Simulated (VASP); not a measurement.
A run of VASP 6.6.1 is set up as follows.

INCAR

```
SYSTEM = Pb
ALGO = Normal ; EDIFF = 1E-6
ENCUT = 500 ; GGA = PS
GGA_COMPAT = .FALSE. ; ISIF = 2
ISMEAR = 0 ; LASPH = .TRUE.
LCHARG = .TRUE. ; LELF = .TRUE.
LREAL = .FALSE. ; LVHAR = .TRUE.
LWAVE = .FALSE. ; NBANDS = 13
NELM = 120 ; PREC = Accurate
SIGMA = 0.1
```

The input KPOINTS:

```
k-points
0
G
  22 22 22
  0 0 0
```

Contents of POSCAR:

```
Pb
1.0
    0.0000000000      2.4669484080      2.4669484080
    2.4669484080      0.0000000000      2.4669484080
    2.4669484080      2.4669484080      0.0000000000
Pb
1
Direct
    0.0000000000      0.0000000000      0.0000000000
```

Potentials or basis: VASP PAW PBE potentials, release 64 (Pb_d).

Command:

```bash
$ cat potpaw_PBE.64/Pb_d/POTCAR > POTCAR
$ mpirun -np 1 vasp_std > vasp.out
```

Estimate the pressure.

-0.1 GPa.

Predict the band gap on the k mesh.

zero (bands 7 and 8 overlap by 9.19 eV).

Caveat: the PAW data sets were made with another functional, which shifts forces and pressure a little; spin-orbit coupling is left out, which moves the levels of the heavy elements.

Run time: the PBEsol single point behind this took 3 min (wall time) on one MPI rank of Intel Xeon 8259CL. The host was shared with other jobs, which can slow a run.
